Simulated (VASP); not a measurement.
# WS2 (P-3m1) in VASP: notebook, part 2 of 2

VASP 6.6.1.

## Step 3: Single point, PBE+D3(BJ)

The input, INCAR:

```
SYSTEM = WS2
PREC     = Accurate       ! precision mode
ENCUT    = 520            ! plane-wave cutoff, eV
EDIFF    = 1E-7           ! SCF threshold, eV
ISMEAR   = 0              ! smearing method
SIGMA    = 0.01           ! smearing width, eV
LREAL    = Auto         
LASPH    = .True.         ! aspherical terms in the spheres
NELM     = 80             ! most SCF steps
ALGO     = Normal         ! electronic algorithm
ISIF     = 2              ! what is computed and relaxed
LWAVE    = .False.        ! write WAVECAR
LCHARG   = .False.        ! write CHGCAR
GGA      = PE             ! functional
IVDW     = 12             ! dispersion correction
NBANDS   = 122            ! bands
```

The input, KPOINTS:

```
Automatic mesh
0
Gamma
  3 3 2
  0 0 0.5
```

The input, POSCAR:

```
WS2
1.0
    3.1541397672     -5.4631303310      0.0000000000
   -6.3082795344      0.0000000000      0.0000000000
    0.0000000000      0.0000000000    -12.1450302921
W S
8 16
Direct
    0.1666666667      0.3333333333      0.2498035062
    0.6666666667      0.3333333333      0.2498035062
    0.1666666667      0.8333333333      0.2498035062
    0.6666666667      0.8333333333      0.2498035062
    0.3333333333      0.1666666667      0.7501964938
    0.8333333333      0.1666666667      0.7501964938
    0.3333333333      0.6666666667      0.7501964938
    0.8333333333      0.6666666667      0.7501964938
    0.1666666667      0.3333333333      0.8798574944
    0.6666666667      0.3333333333      0.8798574944
    0.1666666667      0.8333333333      0.8798574944
    0.6666666667      0.8333333333      0.8798574944
    0.3333333333      0.1666666667      0.3794570373
    0.8333333333      0.1666666667      0.3794570373
    0.3333333333      0.6666666667      0.3794570373
    0.8333333333      0.6666666667      0.3794570373
    0.1666666667      0.3333333333      0.6205429627
    0.6666666667      0.3333333333      0.6205429627
    0.1666666667      0.8333333333      0.6205429627
    0.6666666667      0.8333333333      0.6205429627
    0.3333333333      0.1666666667      0.1201425056
    0.8333333333      0.1666666667      0.1201425056
    0.3333333333      0.6666666667      0.1201425056
    0.8333333333      0.6666666667      0.1201425056
```

Potentials or basis: VASP PAW PBE potentials, release 64 (W_sv, S).

Command:

```
> cat potpaw_PBE.64/W_sv/POTCAR potpaw_PBE.64/S/POTCAR > POTCAR
> mpirun -np 1 vasp_std > vasp.out
```

OUTCAR:

```text
SYSTEM = WS2
   PREC = Accurate
   ENCUT = 520
   EDIFF = 1E-7
   ISMEAR = 0
   LREAL = Auto
   LASPH = .True.
   NELM = 80
   ISIF = 2
   GGA = PE
   IVDW = 12
 IVDW          = 12

 ion  position               nearest neighbor table
   1  0.167  0.333  0.250-  13 2.41  15 2.41  14 2.41  21 2.41  23 2.41  22 2.41   3 3.15   3 3.15
                             4 3.15   2 3.15   2 3.15   4 3.15
   2  0.667  0.333  0.250-  14 2.41  16 2.41  13 2.41  22 2.41  24 2.41  21 2.41   4 3.15   4 3.15
                             1 3.15   3 3.15   1 3.15   3 3.15
   3  0.167  0.833  0.250-  15 2.41  13 2.41  16 2.41  23 2.41  21 2.41  24 2.41   1 3.15   1 3.15
                             4 3.15   2 3.15   4 3.15   2 3.15
   4  0.667  0.833  0.250-  16 2.41  14 2.41  15 2.41  24 2.41  22 2.41  23 2.41   2 3.15   2 3.15
                             3 3.15   1 3.15   3 3.15   1 3.15
   5  0.333  0.167  0.750-  17 2.41  19 2.41  18 2.41   9 2.41  11 2.41  10 2.41   7 3.15   7 3.15
                             8 3.15   6 3.15   6 3.15   8 3.15
   6  0.833  0.167  0.750-  18 2.41  20 2.41  17 2.41  10 2.41  12 2.41   9 2.41   8 3.15   8 3.15
                             5 3.15   7 3.15   5 3.15   7 3.15
   7  0.333  0.667  0.750-  19 2.41  17 2.41  20 2.41  11 2.41   9 2.41  12 2.41   5 3.15   5 3.15
                             8 3.15   6 3.15   8 3.15   6 3.15
[... 694 lines left out ...]
    116       9.8168      0.00000
 [bands above 116 left out]

------------------------ aborting loop because EDIFF is reached ----------------------------------------

 Edisp (eV)  -10.43876

 E8    (eV) :    -4.3868

  FORCE on cell =-STRESS in cart. coord.  units (eV):
  Direction    XX          YY          ZZ          XY          YZ          ZX
  --------------------------------------------------------------------------------------
  -------------------------------------------------------------------------------------
  Total      -0.10434    -0.10434    -0.12393     0.00000     0.00000     0.00000
  in kB      -0.39938    -0.39938    -0.47441     0.00000     0.00000     0.00000
  external pressure =       -0.42 kB  Pullay stress =        0.00 kB

 VOLUME and BASIS-vectors are now :
 -----------------------------------------------------------------------------
  energy-cutoff  :      520.00
  volume of cell :      418.55
      direct lattice vectors                 reciprocal lattice vectors
     3.154139767 -5.463130331  0.000000000     0.000000000 -0.183045240  0.000000000
    -6.308279534  0.000000000  0.000000000    -0.158521827 -0.091522620  0.000000000
     0.000000000  0.000000000-12.145030292     0.000000000  0.000000000 -0.082338206

 POSITION                                       TOTAL-FORCE (eV/Angst)
 -----------------------------------------------------------------------------------
     -1.57707     -0.91052     -3.03387         0.000000      0.000000      0.001156
      0.00000     -3.64209     -3.03387        -0.000000     -0.000000      0.001156
     -4.73121     -0.91052     -3.03387        -0.000000      0.000000      0.001156
     -3.15414     -3.64209     -3.03387         0.000000     -0.000000      0.001156
     -0.00000     -1.82104     -9.11116        -0.000000     -0.000000     -0.001156
      1.57707     -4.55261     -9.11116        -0.000000     -0.000000     -0.001156
[... 16 lines left out ...]
     -3.15414     -1.82104     -1.45913        -0.000000     -0.000000      0.002727
     -1.57707     -4.55261     -1.45913        -0.000000     -0.000000      0.002727
 -----------------------------------------------------------------------------------
    total drift:                               -0.000000     -0.000000      0.000000

  FREE ENERGIE OF THE ION-ELECTRON SYSTEM (eV)
  ---------------------------------------------------
  free  energy   TOTEN  =      -199.1973928778 eV

  energy  without entropy=     -199.1973928778  energy(sigma->0) =     -199.19739288
```

It took 16 min on 1 thread of Intel Xeon 8259CL, shared host; peak memory 0.53 GiB.

What came out:

| Property | Result |
| --- | --- |
| Free energy | -199.1974 eV |
| Pressure | 0.0 GPa |
| Largest force | 0.005 eV/Å |
| Band gap on the k mesh | 1.11 eV |
| Dispersion energy per atom | -0.435 eV |

Forces in eV/Å, atoms in the order of the input:
```
W    0.000  0.000  0.001
W    0.000  0.000  0.001
W    0.000  0.000  0.001
W    0.000  0.000  0.001
W    0.000  0.000 -0.001
W    0.000  0.000 -0.001
W    0.000  0.000 -0.001
W    0.000  0.000 -0.001
S    0.000  0.000 -0.003
S    0.000  0.000 -0.003
S    0.000  0.000 -0.003
S    0.000  0.000 -0.003
S    0.000  0.000 -0.005
S    0.000  0.000 -0.005
S    0.000  0.000 -0.005
S    0.000  0.000 -0.005
S    0.000  0.000  0.005
S    0.000  0.000  0.005
S    0.000  0.000  0.005
S    0.000  0.000  0.005
S    0.000  0.000  0.003
S    0.000  0.000  0.003
S    0.000  0.000  0.003
S    0.000  0.000  0.003
```

Caveat: spin-orbit coupling is left out, which moves the levels of the heavy elements; a shifted mesh leaves out Γ, where band edges can lie.

## Step 4: Single point, PBE+D3(BJ)

The input, INCAR:

```
SYSTEM = WS2
PREC = Accurate
ENCUT = 520
EDIFF = 1E-6
ISMEAR = 0
SIGMA = 0.01
LREAL = Auto
LASPH = .True.
NELM = 80
ALGO = Normal
ISIF = 2
LWAVE = .False.
LCHARG = .False.
GGA = PE
IVDW = 12
NBANDS = 209
```

The input, KPOINTS:

```
regular mesh
0
Gamma
  2 2 2
  0 0 0
```

The input, POSCAR:

```
WS2
1.0
   -1.5770698836     -8.1946954965      0.0000000000
    7.8853494180      2.7315651655      0.0000000000
    0.0000000000      0.0000000000     12.1450302921
W S
14 28
Direct
    0.4761904762      0.0952380952      0.7501964938
    0.6190476190      0.5238095238      0.7501964938
    0.1904761905      0.2380952381      0.7501964938
    0.7619047619      0.9523809524      0.7501964938
    0.3333333333      0.6666666667      0.7501964938
    0.9047619048      0.3809523810      0.7501964938
    0.0476190476      0.8095238095      0.7501964938
    0.6666666667      0.3333333333      0.2498035062
    0.8095238095      0.7619047619      0.2498035062
    0.3809523810      0.4761904762      0.2498035062
    0.9523809524      0.1904761905      0.2498035062
    0.5238095238      0.9047619048      0.2498035062
    0.0952380952      0.6190476190      0.2498035062
    0.2380952381      0.0476190476      0.2498035062
    0.4761904762      0.0952380952      0.1201425056
    0.6190476190      0.5238095238      0.1201425056
    0.1904761905      0.2380952381      0.1201425056
    0.7619047619      0.9523809524      0.1201425056
    0.3333333333      0.6666666667      0.1201425056
    0.9047619048      0.3809523810      0.1201425056
    0.0476190476      0.8095238095      0.1201425056
    0.6666666667      0.3333333333      0.6205429627
    0.8095238095      0.7619047619      0.6205429627
    0.3809523810      0.4761904762      0.6205429627
    0.9523809524      0.1904761905      0.6205429627
    0.5238095238      0.9047619048      0.6205429627
    0.0952380952      0.6190476190      0.6205429627
    0.2380952381      0.0476190476      0.6205429627
    0.4761904762      0.0952380952      0.3794570373
    0.6190476190      0.5238095238      0.3794570373
    0.1904761905      0.2380952381      0.3794570373
    0.7619047619      0.9523809524      0.3794570373
    0.3333333333      0.6666666667      0.3794570373
    0.9047619048      0.3809523810      0.3794570373
    0.0476190476      0.8095238095      0.3794570373
    0.6666666667      0.3333333333      0.8798574944
    0.8095238095      0.7619047619      0.8798574944
    0.3809523810      0.4761904762      0.8798574944
    0.9523809524      0.1904761905      0.8798574944
    0.5238095238      0.9047619048      0.8798574944
    0.0952380952      0.6190476190      0.8798574944
    0.2380952381      0.0476190476      0.8798574944
```

Command:

```
> cat potpaw_PBE.64/W_sv/POTCAR potpaw_PBE.64/S/POTCAR > POTCAR
> mpirun -np 1 vasp_std > vasp.out
```

Wall time 33 min (1 thread of Oxide Virtual Turin-like, shared host); peak memory 0.9 GiB.

The run converged. Its results:

```
Free energy                : -348.5960 eV
Pressure                   : 0.0 GPa
Largest force              : 0.010 eV/Å
Band gap on the k mesh     : 1.25 eV
Dispersion energy per atom : -0.435 eV
```

Forces on the atoms (eV/Å):
```
W    0.000  0.000  0.000
W    0.000  0.000  0.000
W    0.000  0.000  0.000
W    0.000  0.000  0.000
W    0.000  0.000  0.000
W    0.000  0.000  0.000
W    0.000  0.000  0.000
W    0.000  0.000  0.000
W    0.000  0.000  0.000
W    0.000  0.000  0.000
W    0.000  0.000  0.000
W    0.000  0.000  0.000
W    0.000  0.000  0.000
W    0.000  0.000  0.000
S    0.000  0.000 -0.004
S    0.000  0.000 -0.004
S    0.000  0.000 -0.004
S    0.000  0.000 -0.004
S    0.000  0.000 -0.004
S    0.000  0.000 -0.004
S    0.000  0.000 -0.004
S    0.000  0.000 -0.010
S    0.000  0.000 -0.010
S    0.000  0.000 -0.010
S    0.000  0.000 -0.010
S    0.000  0.000 -0.010
S    0.000  0.000 -0.010
S    0.000  0.000 -0.010
S    0.000  0.000  0.010
S    0.000  0.000  0.010
S    0.000  0.000  0.010
S    0.000  0.000  0.010
S    0.000  0.000  0.010
S    0.000  0.000  0.010
S    0.000  0.000  0.010
S    0.000  0.000  0.004
S    0.000  0.000  0.004
S    0.000  0.000  0.004
S    0.000  0.000  0.004
S    0.000  0.000  0.004
S    0.000  0.000  0.004
S    0.000  0.000  0.004
```

Levels at points of the mesh, in eV from the valence-band top:
```tsv
k point	band 180	band 181	band 182	band 183	band 184	band 185
(0.00, 0.00, 0.00)	-1.42	-1.28	0.00	1.25	1.25	1.25
(0.50, 0.00, 0.00)	-1.07	-0.90	-0.90	1.29	1.29	1.34
(0.00, 0.00, 0.50)	-1.49	-0.31	-0.30	1.62	1.62	1.62
(0.50, 0.00, 0.50)	-1.02	-1.02	-1.02	1.64	1.64	1.64
```

Caveat: the k points lie up to 0.43 Å⁻¹ apart; spin-orbit coupling is left out, which moves the levels of the heavy elements.

## Step 5: Summary

```tsv
task	cell	k mesh	cutoff (eV)	smearing	gap on the mesh (eV)	pressure (GPa)	largest force (eV/Å)
relaxation of shape and atoms at fixed volume	relaxed from a = 3.122, b = 3.122, c = 12.025 Å, angles 90.0, 90.0, 120.0°, 6 atoms, atomic positions A	12 × 12 × 4	600	gaussian 0.02 eV	0.79	1.8	0.01
single point	a = 6.308, b = 6.308, c = 12.145 Å, angles 90.0, 90.0, 120.0°, 24 atoms, atomic positions B	3 × 3 × 2, shifted	520	gaussian 0.01 eV	1.11	0.0	0.01
single point	a = 8.345, b = 8.345, c = 12.145 Å, angles 90.0, 90.0, 120.0°, 42 atoms, atomic positions C	2 × 2 × 2	520	gaussian 0.01 eV	1.25	0.0	0.01
```

Alike in all rows: level PBE+D3(BJ); potentials or basis VASP PAW PBE potentials, release 64 (W_sv, S); no spin polarisation.

Caveats: some runs use coarse meshes; spin-orbit coupling is left out, which moves the levels of the heavy elements; a shifted mesh leaves out Γ, where band edges can lie (at least some runs).

Total energies depend on the potentials used, so only differences within one code and one set of settings carry meaning.
